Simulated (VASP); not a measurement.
# Li27H2O in VASP: single point with PBE+D3(BJ)

Aim: the single point of Li27H2O with PBE+D3(BJ).

Everything below comes from runs of VASP 6.6.1. Logs are shortened: lines on timing, memory, paths and dates and some standing lists are left out, and cuts for length are marked.

### 1 The cell of the first run

The cell holds a slab with vacuum, 30 atoms: a = 8.639 Å, b = 8.639 Å, c = 23.221 Å, α = 90.00°, β = 90.00°, γ = 109.47°.

### 2 Single point, PBE+D3(BJ)

File INCAR:

```
  ALGO = Normal
  DIPOL = 0.5 0.5 0.463
  EDIFF = 1E-6
  ENCUT = 520
  GGA = PE
  IDIPOL = 3
  ISIF = 2
  ISMEAR = 0
  IVDW = 12
  LASPH = True
  LCHARG = False
  LDIPOL = True
  LREAL = Auto
  LWAVE = False
  NBANDS = 66
  NELM = 80
  PREC = Accurate
  SIGMA = 0.1
```

File KPOINTS:

```
k-points
0
Gamma
  3 3 1
```

File POSCAR:

```
Li27H2O
1.0
    8.6387373980      0.0000000000      0.0000000000
   -2.8795791327      8.1446797267      0.0000000000
    0.0000000000      0.0000000000     23.2210330327
Li O H
27 1 2
Direct
    0.1666666667      0.1666666667      0.3445152499
    0.1666666667      0.5000000000      0.3445152499
    0.1666666667      0.8333333333      0.3445152499
    0.5000000000      0.1666666667      0.3445152499
    0.5000000000      0.5000000000      0.3445152499
    0.5000000000      0.8333333333      0.3445152499
    0.8333333333      0.1666666667      0.3445152499
    0.8333333333      0.5000000000      0.3445152499
    0.8333333333      0.8333333333      0.3445152499
    0.3306882460      0.3370972707      0.4427102090
    0.3344958707      0.6726807369      0.4439887872
    0.3253322704      0.0007568150      0.4438220326
    0.6689692430      0.3430753609      0.4410928822
    0.6634589453      0.6714073397      0.4443208107
    0.6591535869      0.0018739572      0.4461189024
   -0.0071685656      0.3305933430      0.4414076915
    0.0012694994      0.6716992312      0.4462746678
   -0.0034807342      0.0018048155      0.4442721258
    0.4920868756      0.5103502113      0.5430463985
    0.4905381183      0.8468524745      0.5510859959
    0.5073108424      0.1899002214      0.5366883189
    0.8259693385      0.5040111533      0.5445533954
    0.8293484694      0.8375260514      0.5433222351
    0.8325546869      0.1711162124      0.5445435684
    0.1518567402      0.4857228773      0.5375182966
    0.1684033389      0.8287910202      0.5513518159
    0.1669410506      0.1647982016      0.5427448653
    0.3309026406      0.8419641099      0.6150030642
    0.3066665339      0.7478236251      0.6414104528
    0.3594629708      0.9424696971      0.6384803463
```

Potentials or basis: VASP PAW PBE potentials, release 64 (Li_sv, O, H).

The run is started by

```sh
> cat potpaw_PBE.64/Li_sv/POTCAR potpaw_PBE.64/O/POTCAR potpaw_PBE.64/H/POTCAR > POTCAR
> mpirun -np 1 vasp_std > vasp.out
```

OUTCAR:

```text
EDIFF = 1E-6
   ENCUT = 520
   GGA = PE
   ISIF = 2
   ISMEAR = 0
   IVDW = 12
   LASPH = True
   LREAL = Auto
   NELM = 80
   PREC = Accurate
 IVDW          = 12

 ion  position               nearest neighbor table
   1  0.167  0.167  0.345-
   2  0.167  0.500  0.345-
   3  0.167  0.833  0.345-
   4  0.500  0.167  0.345-
   5  0.500  0.500  0.345-
   6  0.500  0.833  0.345-
[... 11 lines left out ...]
  18  0.997  0.002  0.444-
  19  0.492  0.510  0.543-
  20  0.491  0.847  0.551-  28 2.02
  21  0.507  0.190  0.537-
  22  0.826  0.504  0.545-
  23  0.829  0.838  0.543-
  24  0.833  0.171  0.545-
  25  0.152  0.486  0.538-
  26  0.168  0.829  0.551-  28 2.02
  27  0.167  0.165  0.543-
  28  0.331  0.842  0.615-  29 0.98  30 0.98  26 2.02  20 2.02
  29  0.307  0.748  0.641-  28 0.98
  30  0.359  0.942  0.638-  28 0.98

  LATTYP: Found a base centered orthorhombic cell.
 ALAT       =     9.9751547244
 B/A-ratio  =     1.4142135624
 C/A-ratio  =     2.3278870027

  Lattice vectors:

 A1 = (   8.6387373980,   0.0000000000,   0.0000000000)
 A2 = (  -2.8795791327,   8.1446797267,   0.0000000000)
 A3 = (   0.0000000000,   0.0000000000,  23.2210330327)

Analysis of symmetry for initial positions (statically):
=====================================================================
 Subroutine PRICEL returns:
 Original cell was already a primitive cell.

 Routine SETGRP: Setting up the symmetry group for a
 base centered orthorhombic supercell.

 Subroutine GETGRP returns: Found  1 space group operations
 (whereof  1 operations were pure point group operations)
 out of a pool of  8 trial point group operations.

The static configuration has the point symmetry C_1 .

Analysis of symmetry for dynamics (positions and initial velocities):
=====================================================================
 Subroutine PRICEL returns:
 Original cell was already a primitive cell.

 Routine SETGRP: Setting up the symmetry group for a
 base centered orthorhombic supercell.

 Subroutine GETGRP returns: Found  1 space group operations
 (whereof  1 operations were pure point group operations)
 out of a pool of  8 trial point group operations.

The dynamic configuration has the point symmetry C_1 .

 Subroutine INISYM returns: Found  1 space group operations
 (whereof  1 operations are pure point group operations),
 and found     1 'primitive' translations
[... 139 lines left out ...]
   POTIM  = 0.5000    time-step for ionic-motion
   TEBEG  =    0.0;   TEEND  =   0.0 temperature during run
   PSTRESS=    0.0 pullay stress
   NELECT =      89.0000    total number of electrons
   NUPDOWN=      -1.0000    fix difference up-down
   EMIN   =  10.00;   EMAX   =-10.00  energy-range for DOS
   EFERMI =   0.00;   METHOD = LEGACY
   ISMEAR =     0;   SIGMA  =   0.10  broadening in eV -4-tet -1-fermi 0-gaus
   EFERMI_NEDOS =   21; number of points for ismear=-14 and -15
   IALGO  =     38    algorithm
   IMIX   =      4    mixing-type and parameters
     AMIX     =   0.40;   BMIX     =  1.00
     AMIX_MAG =   1.60;   BMIX_MAG =  1.00
  volume/ion in A,a.u.               =      54.46       367.52
  Fermi-wavevector in a.u.,A,eV,Ry     =   0.620587  1.172740  5.239993  0.385129
  Thomas-Fermi vector in A             =   1.679791
   LORBIT       =      0    0 simple, 1 ext, 2 COOP (PROOUT), +10 PAW based schemes
   GGA     = PE    functional components
   LHFCALC =     F    Hartree Fock is set to
   AEXX    =    0.0000 exact exchange contribution
   IVDW    =    12    specifies the selected vdW correction
   LEPSILON=     F    determine dielectric tensor
   LRPA    =     F    only Hartree local field effects (RPA)
 non-spin polarized calculation
 Gauss-broadening in eV      SIGMA  =   0.10
  energy-cutoff  :      520.00
  volume of cell :     1633.83
 maximum number of plane-waves:     44038
   NGX = 33   NGY = 33   NGZ = 87

 dipolmoment           0.000000      0.000000      0.000274 electrons x Angstroem

 number of electron      89.0000006 magnetization

 dipolmoment           0.000000      0.000000     -0.182293 electrons x Angstroem

 Free energy of the ion-electron system (eV)
  ---------------------------------------------------
  ext. energy  EPLUGINS =         0.00000000
  ---------------------------------------------------
  free energy    TOTEN  =       -61.52399528 eV

  energy without entropy =      -61.42175332  energy(sigma->0) =      -61.47287430

 E-fermi :  -1.6797     XC(G=0):  -3.0883

 val. band max:       -1.6892802586   @ k =   0.3333   0.3333   0.0000
 cond. band min:      -1.6586656374   @ k =   0.3333   0.3333   0.0000
 fundamental gap:      0.0306146212
 Fermi energy:        -1.6796831616

 k-point     1 :       0.0000    0.0000    0.0000
  band No.  band energies     occupation
      1     -48.5718      2.00000
      2     -48.5596      2.00000
      3     -48.5414      2.00000
      4     -48.5331      2.00000
      5     -48.5298      2.00000
      6     -48.5220      2.00000
[... 284 lines left out ...]
     55      -0.5349      0.00000
     56      -0.5205      0.00000
 [bands above 56 left out]

------------------------ aborting loop because EDIFF is reached ----------------------------------------

 vacuum level on the upper side and lower side of the slab       (xc-potential included)        -0.284         0.220

 Edisp (eV)   -3.66079

 E8    (eV) :    -1.5778

  FORCE on cell =-STRESS in cart. coord.  units (eV):
  Direction    XX          YY          ZZ          XY          YZ          ZX
  --------------------------------------------------------------------------------------
  -------------------------------------------------------------------------------------
  Total       1.64759     2.33923    -0.41234    -0.33895    -0.02344     0.00206
  in kB       1.61568     2.29391    -0.40435    -0.33238    -0.02298     0.00202
  external pressure =        1.17 kB  Pullay stress =        0.00 kB

 VOLUME and BASIS-vectors are now :
 -----------------------------------------------------------------------------
  energy-cutoff  :      520.00
  volume of cell :     1633.83
      direct lattice vectors                 reciprocal lattice vectors
     8.638737398  0.000000000  0.000000000     0.115757657  0.040926512  0.000000000
    -2.879579133  8.144679727  0.000000000     0.000000000  0.122779536  0.000000000
     0.000000000  0.000000000 23.221033033     0.000000000  0.000000000  0.043064406

 POSITION                                       TOTAL-FORCE (eV/Angst)
 -----------------------------------------------------------------------------------
      0.95986      1.35745      8.00000        -0.000976     -0.005567     -0.014709
      0.00000      4.07234      8.00000         0.001340      0.015941      0.015380
     -0.95986      6.78723      8.00000        -0.007575     -0.013537     -0.009832
      3.83944      1.35745      8.00000         0.000279     -0.009298      0.015113
      2.87958      4.07234      8.00000         0.001945      0.011613     -0.018716
      1.91972      6.78723      8.00000         0.003384      0.011655     -0.008999
[... 22 lines left out ...]
      0.49579      6.09078     14.89421         0.003041     -0.093858      0.011368
      0.39139      7.67611     14.82617        -0.010389      0.110119      0.016814
 -----------------------------------------------------------------------------------
    total drift:                               -0.002773     -0.005035      0.015302

  FREE ENERGIE OF THE ION-ELECTRON SYSTEM (eV)
  ---------------------------------------------------
  free  energy   TOTEN  =       -65.1847880956 eV

  energy  without entropy=      -65.0825461323  energy(sigma->0) =      -65.13366711

 vacuum level on the upper side and lower side of the slab         1.150         1.640
```

Wall time 36 min (1 thread of AMD EPYC 7R13 (Zen 3), shared host); peak memory 1.4 GiB.

What came out:

```yaml
Free_energy: -65.1848 eV
Largest_force: 0.112 eV/Å
Band_gap_on_the_k_mesh: zero (an odd number of electrons rules out a gap without spin polarisation)
Dispersion_energy_per_atom: -0.122 eV
```

Forces on the atoms (eV/Å):
```
Li  -0.001 -0.006 -0.015
Li   0.001  0.016  0.015
Li  -0.008 -0.014 -0.010
Li   0.000 -0.009  0.015
Li   0.002  0.012 -0.019
Li   0.003  0.012 -0.009
Li  -0.026 -0.045 -0.018
Li   0.027  0.049 -0.024
Li  -0.002 -0.004  0.037
Li  -0.002 -0.002  0.001
Li   0.003 -0.001 -0.001
Li  -0.003  0.001 -0.004
Li   0.003  0.001  0.004
Li   0.000 -0.001  0.000
Li  -0.003 -0.005  0.000
Li   0.000 -0.004 -0.001
Li  -0.001  0.001  0.003
Li  -0.003  0.000  0.001
Li  -0.002  0.003  0.006
Li  -0.001 -0.004  0.001
Li   0.000 -0.003  0.003
Li   0.001  0.000  0.002
Li  -0.001 -0.001  0.003
Li   0.004  0.000  0.004
Li   0.002  0.004  0.003
Li   0.003 -0.002  0.004
Li   0.003  0.001  0.004
O    0.006 -0.015 -0.032
H    0.003 -0.094  0.011
H   -0.010  0.110  0.017
```

Caveat: the cutoff is under 1.25 times the usual one of these potentials, so pressure, stress and relaxed cells hold a basis-set (Pulay) error.

The gap in the log of VASP goes by the Fermi energy; the results here count the filled bands.